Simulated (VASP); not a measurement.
Input of a VASP 6.6.1 run:

INCAR

```
SYSTEM = Ru
PREC = Accurate
ENCUT = 500
EDIFF = 1E-6
ISMEAR = 0
SIGMA = 0.15
LREAL = .FALSE.
LASPH = .TRUE.
NELM = 120
ALGO = Normal
ISIF = 2
LWAVE = .FALSE.
LCHARG = .TRUE.
GGA = PS
LELF = .TRUE.
LVHAR = .TRUE.
NBANDS = 21
GGA_COMPAT = .FALSE.
```

Contents of KPOINTS:

```
regular mesh
0
G
  18 18 10
  0 0 0
```

POSCAR

```
Ru
1.0
    2.6896847532      0.0000000000      0.0000000000
   -1.3448423766      2.3293353245      0.0000000000
    0.0000000000      0.0000000000      4.2523798378
Ru
2
Direct
    0.3359978761      0.7067210114      0.2500000000
    0.6640021239      0.2932789886      0.7500000000
```

Potentials or basis: VASP PAW PBE potentials, release 64 (Ru_pv).

Launch:

```bash
$ cat potpaw_PBE.64/Ru_pv/POTCAR > POTCAR
$ mpirun -np 1 vasp_std > vasp.out
```

Question: Estimate the pressure.

Answer: 2.3 GPa.

Question: Estimate the largest force.

Answer: 1.509 eV/Å.

Question: Predict the band gap on the k mesh.

Answer: Zero (bands 14 and 15 overlap by 3.13 eV).

Forces on the atoms (eV/Å):
```
Ru   0.755 -1.307  0.000
Ru  -0.755  1.307  0.000
```

Caveat: the cell differs from its parent crystal (atoms displaced along several vibrational modes); the stress differs along the axes, from -2 to 5 GPa; the PAW data sets were made with another functional, which shifts forces and pressure a little.

Timing: a run of the PBEsol single point behind this (2 atoms in its input) took 3.8 min of wall time on one MPI rank of AMD EPYC (Zen 5). The host was shared with other jobs.
